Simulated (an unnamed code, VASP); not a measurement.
# SbAu2 in VASP and in the unnamed code

```
Sb Au
1.0
     4.92478    0.00000    0.00000
    -2.46239    4.26499    0.00000
     0.00000    0.00000    3.01562
Sb Au
1 2
Cartesian
  0.0000 0.0000 0.0000
  0.0000 2.8433 1.5078
  2.4624 1.4217 1.5078
```

Alike in both runs: functional PBE; k mesh 12 × 12 × 16; occupations gaussian, width 0.1 eV; no spin polarisation.

The unnamed code relaxed the structure, and its values are those at the end. VASP's run is a single point on that final structure, the one shown.

```csv
,VASP,unnamed code
version,VASP 6.6.1,unnamed code
potentials or method,"VASP PAW PBE potentials, release 64 (Sb, Au)","scalar-relativistic, plane waves, PAW"
plane-wave cutoff (eV),520,420
valence electrons in the cell,27,53
```

VASP gave:

- gap on the k mesh at the Fermi level (eV): none
- pressure (GPa): -0.2

Question: What did the unnamed code give for the same quantities?

Answer: gap on the k mesh at the Fermi level (eV): none; pressure (GPa): 0.0.

A gap of «none» marks a metal or a gap that the smearing closes. VASP's potentials hold 27 valence electrons a cell and the unnamed code's 53, so a difference there can come from the potentials and not from the codes.

Neither program's run includes spin-orbit coupling.

Run times:

- unnamed code: 146 s of wall time on 1 thread of an Arm Neoverse V2, started by `dft run input.yaml --threads 1 --pin off --max-ram 2560MiB --backend cpu --events-out ev --progress --plain --runs-dir out`.

Each run was timed once on a shared host, so it is rough. The unnamed code's time covers its whole relaxation, of 10 steps. The unnamed code was a development build. These times show the scale of the cost.
